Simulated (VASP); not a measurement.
The system is Al4B3P.

```xyz
8
Lattice="3.4367 0.0000 0.0000 -1.7184 2.9763 0.0000 0.0000 0.0000 9.8998" Properties=species:S:1:pos:R:3 pbc="T T T"
Al    0.0000    0.0000    1.1385
Al    0.0000    0.0000    6.1939
Al    0.0000    0.0000    3.7059
Al    0.0000    0.0000    8.7613
B     1.7184    0.9921    4.9499
B     0.0000    1.9842    2.4540
B     0.0000    1.9842    7.4457
P     1.7184    0.9921    0.0000
```

The cell was generated, and may not be a known phase.

| Item | Value |
| --- | --- |
| Program | VASP 6.6.1 |
| Task | relaxation of cell and atoms |
| Functional | PBE |
| Potentials or basis | VASP PAW PBE potentials, release 64 (Al, B, P) |
| Cutoff | 500 eV |
| k mesh | 5 × 5 × 2 |
| Occupations | gaussian, width 0.2 eV |
| Spin | no spin polarisation |

At the start: pressure 10.1 GPa; volume 12.66 Å³/atom.

Q: Where does the relaxation end?

A: Over 19 steps the energy falls by 280.4 meV/atom and the volume is 12.21 Å³/atom (-3.5 %); space group P-6m2 (No. 187, to 0.1 Å) before and after.

Step by step:
| step | energy change (eV) | largest force (eV/Å) | pressure (GPa) | volume (Å³) |
| --- | --- | --- | --- | --- |
| 1 | 0.0000 | 5.3511 | 10.11 | 101.26 |
| 2 | -1.2513 | 0.8981 | -6.24 | 113.27 |
| 3 | -1.3315 | 0.6598 | -3.67 | 110.39 |
| 4 | -1.5303 | 0.4897 | -0.92 | 106.55 |
| 5 | -1.6317 | 0.6553 | 4.25 | 101.04 |
| 6 | -1.7502 | 0.5031 | 1.96 | 102.08 |
| 7 | -1.9261 | 0.7637 | -3.94 | 104.65 |
| 8 | -1.9421 | 0.6694 | -1.95 | 103.77 |
| 9 | -1.9514 | 0.6116 | -2.67 | 104.09 |
| 10 | -2.0115 | 0.7680 | -2.25 | 102.35 |
| 11 | -2.0286 | 0.9132 | -1.93 | 101.52 |
| 12 | -2.0686 | 1.1764 | -0.89 | 99.78 |
| 13 | -2.0834 | 0.5814 | 1.28 | 97.48 |
| 14 | -2.1160 | 0.7300 | 0.19 | 98.51 |
| 15 | -2.1680 | 0.3802 | -0.11 | 98.81 |
| 16 | -2.1936 | 0.3889 | -0.40 | 99.24 |
| 17 | -2.2276 | 0.2208 | -0.51 | 98.88 |
| 18 | -2.2365 | 0.1587 | -0.52 | 98.61 |
| 19 | -2.2431 | 0.0797 | 0.49 | 97.70 |

Final structure:
```
Al B P
1.0
     2.97703    0.00000    0.00000
    -1.48851    2.57818    0.00000
     0.00000    0.00000   12.72934
Al B P
4 3 1
Direct
  0.00000 0.00000 0.15470
  0.00000 0.00000 0.61936
  0.00000 0.00000 0.38064
  0.00000 0.00000 0.84530
  0.66667 0.33333 0.50000
  0.33333 0.66667 0.25999
  0.33333 0.66667 0.74001
  0.66667 0.33333 0.00000
```

Caveat: the k points lie up to 0.49 Å⁻¹ apart in the final cell, too coarse for converged energies and pressures of a metal; a cell axis changed by over 15 % at a fixed basis, so the end point is rough; the relaxation stopped at a loose force limit of 0.08 eV/Å, so its end isn't a converged minimum.

Timing: the PBE cell relaxation behind this (8 atoms in its input) took 4.5 min on one MPI rank of Intel Xeon 8481C. The command was `mpirun -np 1 vasp_std > vasp.out`. The host was shared with other jobs, which can slow a run.
